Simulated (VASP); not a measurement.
Wanted: the native input for a VASP 6.6.1 run.

```yaml
Task: single point
Functional: HSE06
Potentials_or_basis: VASP PAW PBE potentials, release 64 (Ta_pv, Te)
Cutoff: 520 eV
k_mesh: 4 × 4 × 4
Occupations: fermi-dirac, width 0.05 eV
Spin: no spin polarisation
Dipole_correction: no
Grid_for_exact_exchange_PRECFOCK: Normal
Further_INCAR_settings: ALGO = Normal; EDIFF = 1e-06; NBANDS = 16
Share_of_exact_exchange: 0.25
Screening_parameter: 0.2079 1/Å
```

Crystal: TaTe.

```
Ta Te
1.0
     3.46510    0.00000    0.00000
     0.00000    3.46510    0.00000
     0.00000    0.00000    3.46510
Ta Te
1 1
Cartesian
  1.7325 1.7325 1.7325
  0.0000 0.0000 0.0000
```

The input as run:

POSCAR

```
TaTe
1.0
    3.4650963454      0.0000000000      0.0000000000
    0.0000000000      3.4650963454      0.0000000000
    0.0000000000      0.0000000000      3.4650963454
Ta Te
1 1
Direct
    0.5000000000      0.5000000000      0.5000000000
    0.0000000000      0.0000000000      0.0000000000
```

INCAR.step1

```
PREC     = Accurate       # precision mode
ENCUT    = 520            # plane-wave cutoff, eV
EDIFF    = 1E-5           # SCF threshold, eV
ISMEAR   = -1             # smearing method
SIGMA    = 0.05           # smearing width, eV
LREAL    = False          # projectors in reciprocal space
LASPH    = True           # aspherical terms in the spheres
NELM     = 100            # most SCF steps
ALGO     = Normal         # electronic algorithm
ISIF     = 2              # what is computed and relaxed
LWAVE    = True           # write WAVECAR
NBANDS   = 16             # bands
GGA      = PE             # functional
```

INCAR.step2

```
PREC     = Accurate       # precision mode
ENCUT    = 520            # plane-wave cutoff, eV
EDIFF    = 1E-6           # SCF threshold, eV
ISMEAR   = -1             # smearing method
SIGMA    = 0.05           # smearing width, eV
LREAL    = False          # projectors in reciprocal space
LASPH    = True           # aspherical terms in the spheres
NELM     = 100            # most SCF steps
ALGO     = Normal         # electronic algorithm
ISIF     = 2              # what is computed and relaxed
LWAVE    = False          # write WAVECAR
LCHARG   = True           # write CHGCAR
GGA      = PE             # functional
LHFCALC  = True           # exact exchange
HFSCREEN = 0.2079         # screening, 1/A
PRECFOCK = Normal       
LELF     = True           # ELF
LVHAR    = True         
NBANDS   = 16             # bands
ISTART   = 1
```

KPOINTS

```
regular mesh
0
Gamma
  4 4 4
```

Potentials or basis: VASP PAW PBE potentials, release 64 (Ta_pv, Te).

Run with:

```sh
$ cat potpaw_PBE.64/Ta_pv/POTCAR potpaw_PBE.64/Te/POTCAR > POTCAR
$ cp INCAR.step1 INCAR
$ mpirun -np 1 vasp_std > vasp.out
$ cp INCAR.step2 INCAR
$ mpirun -np 1 vasp_std > vasp.out
```

Results of the run:

```yaml
Pressure: -10.0 GPa
Band_gap_on_the_k_mesh: zero (an odd number of electrons rules out a gap without spin polarisation)
```

Caveat: the k points lie up to 0.45 Å⁻¹ apart, too coarse for converged energies and pressures of a metal; the PAW data sets were made with another functional, which shifts forces and pressure a little; spin-orbit coupling is left out, which moves the levels of the heavy elements; an odd number of electrons without spin polarisation forces a metal; a magnetic or distorted state may lie lower.

Run time: 4 min on 1 thread of AMD EPYC 9R45 96-Core Processor (Zen 5) (shared host), peak memory 0.24 GiB.
